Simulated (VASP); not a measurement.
Set up this calculation in VASP 6.6.1, as the native input.

```yaml
Task: single point
Functional: r2SCAN
Potentials_or_basis: VASP PAW PBE potentials, release 64 (Si, O)
Cutoff: 520 eV
k_mesh: 6 × 6 × 4
Occupations: fermi-dirac, width 0.02 eV
Spin: no spin polarisation
Dipole_correction: no
Further_INCAR_settings: ALGO = Normal; EDIFF = 1e-07; NBANDS = 44
```

Crystal: SiO2.

```xyz
12
Lattice="5.0355 0.0000 0.0000 -2.5178 4.3609 0.0000 0.0000 0.0000 8.5652" Properties=species:S:1:pos:R:3 pbc="T T T"
Si    2.5178    1.4536    8.0259
Si    2.5178    1.4536    4.8219
Si    0.0000    2.9073    0.5393
Si    0.0000    2.9073    3.7433
O    -1.0403    1.8019    0.0000
O     1.0403    1.8019    4.2826
O     2.9549    0.0000    4.2826
O     1.4775    2.5591    0.0000
O    -1.4775    2.5591    4.2826
O     2.5178    1.4536    6.4239
O     0.0000    2.9073    2.1413
O     2.0806    0.0000    0.0000
```

The input as run:

POSCAR

```
SiO2
1.0
    5.0355478357      0.0000000000      0.0000000000
   -2.5177739179      4.3609123477      0.0000000000
    0.0000000000      0.0000000000      8.5652423455
Si O
4 8
Direct
    0.6666666667      0.3333333333      0.9370353742
    0.6666666667      0.3333333333      0.5629646258
    0.3333333333      0.6666666667      0.0629646258
    0.3333333333      0.6666666667      0.4370353742
    0.0000000000      0.4131834325      0.0000000000
    0.4131834325      0.4131834325      0.5000000000
    0.5868165675      0.0000000000      0.5000000000
    0.5868165675      0.5868165675      0.0000000000
    0.0000000000      0.5868165675      0.5000000000
    0.6666666667      0.3333333333      0.7500000000
    0.3333333333      0.6666666667      0.2500000000
    0.4131834325      0.0000000000      0.0000000000
```

INCAR.step1

```
PREC     = Accurate       # precision mode
ENCUT    = 520            # plane-wave cutoff, eV
ISMEAR   = -1             # smearing method
SIGMA    = 0.02           # smearing width, eV
LREAL    = F              # projectors in reciprocal space
LASPH    = T              # aspherical terms in the spheres
NELM     = 100            # most SCF steps
NBANDS   = 44             # bands
GGA      = PE             # functional
ALGO     = Normal         # electronic algorithm
EDIFF    = 1E-4           # SCF threshold, eV
LWAVE    = T              # write WAVECAR
LCHARG   = F              # write CHGCAR
```

INCAR.step2

```
PREC     = Accurate       # precision mode
ENCUT    = 520            # plane-wave cutoff, eV
EDIFF    = 1E-7           # SCF threshold, eV
ISMEAR   = -1             # smearing method
SIGMA    = 0.02           # smearing width, eV
LREAL    = F              # projectors in reciprocal space
LASPH    = T              # aspherical terms in the spheres
NELM     = 100            # most SCF steps
ALGO     = Normal         # electronic algorithm
ISIF     = 2              # what is computed and relaxed
LWAVE    = F              # write WAVECAR
LCHARG   = T              # write CHGCAR
METAGGA  = R2SCAN         # meta-GGA
LMIXTAU  = T            
LELF     = T              # ELF
LVHAR    = T            
NBANDS   = 44             # bands
ISTART   = 1
```

KPOINTS

```
regular mesh
0
Gamma
  6 6 4
```

Potentials or basis: VASP PAW PBE potentials, release 64 (Si, O).

Run with:

```bash
$ cat potpaw_PBE.64/Si/POTCAR potpaw_PBE.64/O/POTCAR > POTCAR
$ cp INCAR.step1 INCAR
$ mpirun -np 1 vasp_std > vasp.out
$ cp INCAR.step2 INCAR
$ mpirun -np 1 vasp_std > vasp.out
```

It gave:

| Quantity | Value |
| --- | --- |
| Pressure | 0.1 GPa |
| Largest force | 0.012 eV/Å |
| Band gap on the k mesh | 6.18 eV (least direct gap 6.24 eV) |

Caveat: the PAW data sets were made with another functional, which shifts forces and pressure a little.

Wall time 6.8 min on 1 thread of Intel(R) Xeon(R) 6975P-C (Granite Rapids), with other jobs on the host, peak memory 0.4 GiB.
